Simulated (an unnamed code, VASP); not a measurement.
## BeGa in VASP and in the unnamed code

POSCAR

```
BeGa
1.0
    2.8214750000      0.0000000000      0.0000000000
    0.0000000000      2.8214750000      0.0000000000
    0.0000000000      0.0000000000      2.8214750000
Ga Be
1 1
Direct
    0.5000000000      0.5000000000      0.5000000000
    0.0000000000      0.0000000000      0.0000000000
```

INCAR.step1

```
SYSTEM = BeGa
PREC = Accurate ; ENCUT = 660
ISMEAR = -1 ; SIGMA = 0.1
LREAL = .False. ; LASPH = .True.
NELM = 120 ; NBANDS = 14
GGA = PE ; ALGO = Normal
EDIFF = 1E-5 ; LWAVE = .True.
LCHARG = .False. ; GGA_COMPAT = .False.
```

Contents of INCAR.step2:

```
SYSTEM = BeGa
PREC = Accurate ; ENCUT = 660
EDIFF = 1E-6 ; ISMEAR = -1
SIGMA = 0.1 ; LREAL = .False.
LASPH = .True. ; NELM = 120
ALGO = Normal ; ISIF = 2
LWAVE = .False. ; LCHARG = .False.
METAGGA = R2SCAN ; LMIXTAU = .True.
NBANDS = 14 ; ISTART = 1
GGA_COMPAT = .False.
```

File KPOINTS:

```
regular mesh
0
Gamma
  6 6 6
  0 0 0
```

Input for the unnamed code:

```yaml
crystal:
  lattice:
    - [2.821475, 0.0, 0.0]
    - [0.0, 2.821475, 0.0]
    - [0.0, 0.0, 2.821475]
  atoms:
    - { symbol: Ga, position: [0.5, 0.5, 0.5] }
    - { symbol: Be, position: [0.0, 0.0, 0.0] }
  symmetry: { tolerance: 0.0003 }
kpoints:
  mp_grid: { grid: [6, 6, 6], shift: [0, 0, 0] }
magnetization:
  spin_polarized: false
scf:
  occupations: { method: fermi_dirac }
hamiltonian:
  pseudopotentials: { kind: paw }
  xc: r2scan
basis:
  ecutwfc: 500
output:
  forces: true
  stress: true
  eigenvalues: true
  write_density: true
  write_potential: true
  elf: true
  volumetric_format: npy
```

Alike in both runs: task single point; functional r2SCAN; k mesh 6 × 6 × 6; no spin polarisation.

```csv
,VASP,unnamed code
version,VASP 6.6.1,unnamed code
potentials or method,"VASP PAW PBE potentials, release 64 (Ga_d, Be)",PAW plane waves
plane-wave cutoff (eV),660,500
occupations,"fermi-dirac, width 0.1 eV",fermi-dirac
valence electrons in the cell,15,15
```

The unnamed code gave:

* gap on the k mesh at the Fermi level (eV): none
* pressure (GPa): 14.3

Task: Estimate VASP's values.

Result: gap on the k mesh at the Fermi level (eV): none; pressure (GPa): 14.4.

VASP's potentials were made for PBE, not for r2SCAN. A gap of «none» marks a metal or a gap that the smearing closes.

The k mesh is coarse, so the values compare programs but aren't converged.

How long it took:

|  | VASP | unnamed code |
| --- | --- | --- |
| wall time | not given | 1.8 s |
| run on | 1 core | 1 thread |
| processor | AMD EPYC 7R13 | Arm Neoverse V2 |
| launch command | `mpirun -np 1 vasp_std > vasp.out` | `dft run input.yaml --threads 1 --pin off --max-ram 2560MiB --backend cpu --events-out ev --progress --plain --runs-dir out` |

Each time is that of a single run on a shared host, so it is rough. A time includes anything else that the run computed. The unnamed code was a development build. These times show the scale of the cost.
